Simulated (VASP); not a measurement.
# Ge in VASP: a series of runs, part 2 of 2

VASP 6.6.1.

## 3. Single point, PBE+D3(BJ)

This run uses another cell than the first one.

INCAR

```
PREC = Accurate
ENCUT = 410
EDIFF = 1E-6
ISMEAR = 0
SIGMA = 0.05
LREAL = False
LASPH = True
NELM = 120
ALGO = Normal
ISIF = 2
LWAVE = False
LCHARG = False
LDIPOL = True
IDIPOL = 3
DIPOL = 0.5 0.5 0.500
GGA = PE
IVDW = 12
NBANDS = 21
GGA_COMPAT = False
NELMDL = -8
```

KPOINTS

```
Automatic mesh
0
Gamma
  9 9 1
```

POSCAR

```
Ge
1.0
    4.0211341728      0.0000000000      0.0000000000
   -2.0105670864      3.4824043456      0.0000000000
    0.0000000000      0.0000000000     17.4799998896
Ge
2
Direct
    0.3333333333      0.6666666667      0.5195363194
    0.6666666667      0.3333333333      0.4804636806
```

Potentials or basis: VASP PAW PBE potentials, release 64 (Ge_d).

On the command line:

```console
> cat potpaw_PBE.64/Ge_d/POTCAR > POTCAR
> mpirun -np 1 vasp_std > vasp.out
```

OUTCAR:

```text
PREC = Accurate
   ENCUT = 410
   EDIFF = 1E-6
   ISMEAR = 0
   LREAL = False
   LASPH = True
   NELM = 120
   ISIF = 2
   GGA = PE
   IVDW = 12
   NELMDL = -8
 IVDW          = 12

 ion  position               nearest neighbor table
   1  0.333  0.667  0.520-   2 2.42   2 2.42   2 2.42
   2  0.667  0.333  0.480-   1 2.42   1 2.42   1 2.42

  LATTYP: Found a hexagonal cell.
 ALAT       =     4.0211341728
 C/A-ratio  =     4.3470322398

  Lattice vectors:

 A1 = (   4.0211341728,   0.0000000000,   0.0000000000)
 A2 = (  -2.0105670864,   3.4824043456,   0.0000000000)
 A3 = (   0.0000000000,   0.0000000000,  17.4799998896)

Analysis of symmetry for initial positions (statically):
=====================================================================
 Subroutine PRICEL returns:
 Original cell was already a primitive cell.

 Routine SETGRP: Setting up the symmetry group for a
 hexagonal supercell.

 Subroutine GETGRP returns: Found 12 space group operations
 (whereof 12 operations were pure point group operations)
 out of a pool of 24 trial point group operations.

The static configuration has the point symmetry D_3d.

Analysis of symmetry for dynamics (positions and initial velocities):
=====================================================================
 Subroutine PRICEL returns:
 Original cell was already a primitive cell.

 Routine SETGRP: Setting up the symmetry group for a
 hexagonal supercell.

 Subroutine GETGRP returns: Found 12 space group operations
 (whereof 12 operations were pure point group operations)
 out of a pool of 24 trial point group operations.

The dynamic configuration has the point symmetry D_3d.

 Subroutine INISYM returns: Found 12 space group operations
 (whereof 12 operations are pure point group operations),
 and found     1 'primitive' translations

----------------------------------------------------------------------------------------

                                     Primitive cell

  volume of cell :     244.7762

  direct lattice vectors                    reciprocal lattice vectors
     4.021134173  0.000000000  0.000000000     0.248686056  0.143578962  0.000000000
    -2.010567086  3.482404346  0.000000000     0.000000000  0.287157923  0.000000000
     0.000000000  0.000000000 17.479999890     0.000000000  0.000000000  0.057208238

  length of vectors
     4.021134173  4.021134173 17.479999890     0.287157923  0.287157923  0.057208238

  position of ions in fractional coordinates (direct lattice)
     0.333333333  0.666666667  0.519536319
     0.666666667  0.333333333  0.480463681

  ion indices of the primitive-cell ions
   primitive index   ion index
                 1           1
                 2           2

----------------------------------------------------------------------------------------

 KPOINTS: Automatic mesh

Automatic generation of k-mesh.
 Grid dimensions read from file:
 generate k-points for:    9    9    1

 Generating k-lattice:

  Cartesian coordinates                     Fractional coordinates (reciprocal lattice)
     0.027631784  0.015953218  0.000000000     0.111111111  0.000000000  0.000000000
     0.000000000  0.031906436  0.000000000     0.000000000  0.111111111  0.000000000
     0.000000000  0.000000000  0.057208238     0.000000000  0.000000000  1.000000000

  Length of vectors
     0.031906436  0.031906436  0.057208238

  Shift w.r.t. Gamma in fractional coordinates (k-lattice)
     0.000000000  0.000000000  0.000000000

 Subroutine IBZKPT returns following result:
 ===========================================

 Found     12 irreducible k-points:

 Following reciprocal coordinates:
            Coordinates               Weight
  0.000000  0.000000  0.000000      1.000000
  0.111111 -0.000000  0.000000      6.000000
  0.222222 -0.000000  0.000000      6.000000
  0.333333  0.000000  0.000000      6.000000
  0.444444 -0.000000  0.000000      6.000000
  0.111111  0.111111  0.000000      6.000000
  0.222222  0.111111  0.000000     12.000000
  0.333333  0.111111  0.000000     12.000000
  0.444444  0.111111  0.000000      6.000000
  0.222222  0.222222  0.000000      6.000000
  0.333333  0.222222  0.000000     12.000000
  0.333333  0.333333  0.000000      2.000000
   k-points           NKPTS =     12   k-points in BZ     NKDIM =     12   number of bands    NBANDS=     21
   number of dos      NEDOS =    301   number of ions     NIONS =      2
   total plane-waves  NPLWV =  94080
   dimension x,y,z NGX =    28 NGY =   28 NGZ =  120
   dimension x,y,z NGXF=    56 NGYF=   56 NGZF=  240
   ions per type =               2
   NGX,Y,Z   is equivalent  to a cutoff of  11.58, 11.58, 11.41 a.u.
   NGXF,Y,Z  is equivalent  to a cutoff of  23.15, 23.15, 22.83 a.u.
 SYSTEM =  unknown system
   PREC   = accura    normal or accurate (medium, high low for compatibility)
   ISTART =      0    job   : 0-new  1-cont  2-samecut
   ICHARG =      2    charge: 1-file 2-atom 10-const
   ISPIN  =      1    spin polarized calculation?
   LNONCOLLINEAR =      F non collinear calculations
   LSORBIT =      F    spin-orbit coupling
   LASPH  =      T    aspherical Exc in radial PAW
   ENCUT  =  410.0 eV  30.13 Ry    5.49 a.u.   6.64  6.64 28.86*2*pi/ulx,y,z
   NELM   =    120;   NELMIN=  2; NELMDL= -8     # of ELM steps
   EDIFF  = 0.1E-05   stopping-criterion for ELM
   LREAL  =      F    real-space projection
   EDIFFG = 0.1E-04   stopping-criterion for IOM
   NSW    =      0    number of steps for IOM
   IBRION =     -1    ionic relax: 0-MD 1-quasi-New 2-CG
   NFREE  =      0    steps in history (QN), initial steepest desc. (CG)
   ISIF   =      2    stress and relaxation
   ISYM   =      2    0-nonsym 1-usesym 2-fastsym
   POTIM  = 0.5000    time-step for ionic-motion
   TEBEG  =    0.0;   TEEND  =   0.0 temperature during run
   PSTRESS=    0.0 pullay stress
   NELECT =      28.0000    total number of electrons
   NUPDOWN=      -1.0000    fix difference up-down
   EMIN   =  10.00;   EMAX   =-10.00  energy-range for DOS
   EFERMI =   0.00;   METHOD = LEGACY
   ISMEAR =     0;   SIGMA  =   0.05  broadening in eV -4-tet -1-fermi 0-gaus
   EFERMI_NEDOS =   21; number of points for ismear=-14 and -15
   IALGO  =     38    algorithm
   IMIX   =      4    mixing-type and parameters
     AMIX     =   0.40;   BMIX     =  1.00
     AMIX_MAG =   1.60;   BMIX_MAG =  1.00
  volume/ion in A,a.u.               =     122.39       825.92
  Fermi-wavevector in a.u.,A,eV,Ry     =   0.794702  1.501770  8.592782  0.631552
  Thomas-Fermi vector in A             =   1.900886
   LORBIT       =      0    0 simple, 1 ext, 2 COOP (PROOUT), +10 PAW based schemes
   GGA     = PE    functional components
   LHFCALC =     F    Hartree Fock is set to
   AEXX    =    0.0000 exact exchange contribution
   IVDW    =    12    specifies the selected vdW correction
   LEPSILON=     F    determine dielectric tensor
   LRPA    =     F    only Hartree local field effects (RPA)
 non-spin polarized calculation
 Gauss-broadening in eV      SIGMA  =   0.05
  energy-cutoff  :      410.00
  volume of cell :      244.78
 maximum number of plane-waves:      4677
 NGX is ok and might be reduce to    28

 dipolmoment           0.000000      0.000000      0.000000 electrons x Angstroem

 number of electron      28.0000013 magnetization

 dipolmoment           0.000000      0.000000     -0.000000 electrons x Angstroem

 Free energy of the ion-electron system (eV)
  ---------------------------------------------------
  ext. energy  EPLUGINS =         0.00000000
  ---------------------------------------------------
  free energy    TOTEN  =        -8.07013315 eV

  energy without entropy =       -8.06874009  energy(sigma->0) =       -8.06943662

 E-fermi :  -2.7707     XC(G=0):  -2.6185

 val. band max:       -2.7706833504   @ k =   0.3333   0.3333   0.0000
 cond. band min:      -2.7706833235   @ k =   0.3333   0.3333   0.0000
 fundamental gap:      0.0000000269
 Fermi energy:        -2.7706833370

 k-point     1 :       0.0000    0.0000    0.0000
  band No.  band energies     occupation
      1     -27.2750      2.00000
      2     -27.2750      2.00000
      3     -27.2247      2.00000
      4     -27.2247      2.00000
      5     -27.2226      2.00000
      6     -27.1536      2.00000
[... 277 lines left out ...]
     20       4.1106      0.00000
     21       4.3091      0.00000

------------------------ aborting loop because EDIFF is reached ----------------------------------------

 vacuum level on the upper side and lower side of the slab       (xc-potential included)        -0.163        -0.163

 Edisp (eV)   -0.30920

 E8    (eV) :    -0.1477

  FORCE on cell =-STRESS in cart. coord.  units (eV):
  Direction    XX          YY          ZZ          XY          YZ          ZX
  --------------------------------------------------------------------------------------
  -------------------------------------------------------------------------------------
  Total      -0.11552    -0.11552    -0.11088     0.00000    -0.00000     0.00000
  in kB      -0.75613    -0.75613    -0.72579     0.00000    -0.00000     0.00000
  external pressure =       -0.75 kB  Pullay stress =        0.00 kB

 VOLUME and BASIS-vectors are now :
 -----------------------------------------------------------------------------
  energy-cutoff  :      410.00
  volume of cell :      244.78
      direct lattice vectors                 reciprocal lattice vectors
     4.021134173  0.000000000  0.000000000     0.248686056  0.143578962  0.000000000
    -2.010567086  3.482404346  0.000000000     0.000000000  0.287157923  0.000000000
     0.000000000  0.000000000 17.479999890     0.000000000  0.000000000  0.057208238

 POSITION                                       TOTAL-FORCE (eV/Angst)
 -----------------------------------------------------------------------------------
     -0.00000      2.32160      9.08149        -0.000000      0.000000      0.010076
      2.01057      1.16080      8.39851         0.000000     -0.000000     -0.010076
 -----------------------------------------------------------------------------------
    total drift:                                0.000000      0.000000      0.000000

  FREE ENERGIE OF THE ION-ELECTRON SYSTEM (eV)
  ---------------------------------------------------
  free  energy   TOTEN  =        -8.3793292475 eV

  energy  without entropy=       -8.3779361868  energy(sigma->0) =       -8.37863272

 vacuum level on the upper side and lower side of the slab         1.582         1.582
```

stdout:

```text
POSCAR found type information on POSCAR Ge
 POSCAR found :  1 types and       2 ions
 scaLAPACK will be used
 LDA part: xc-table for (Slater+PW92), standard interpolation
 POSCAR, INCAR and KPOINTS ok, starting setup
 FFT: planning ... GRIDC
 FFT: planning ... GRID_SOFT
 FFT: planning ... GRID
 WAVECAR not read
 entering main loop
```

It took 78 s on 1 thread of Intel Xeon 8481C, shared host; peak memory 0.3 GiB.

What came out:

* Free energy: -8.3793 eV
* Largest force: 0.010 eV/Å
* Band gap on the k mesh: zero (filled and empty bands touch)
* Dispersion energy per atom: -0.155 eV

Forces in eV/Å, atoms in the order of the input:
```
Ge   0.000  0.000  0.010
Ge   0.000  0.000 -0.010
```

The gap in the log of VASP goes by the Fermi energy; the results here count the filled bands.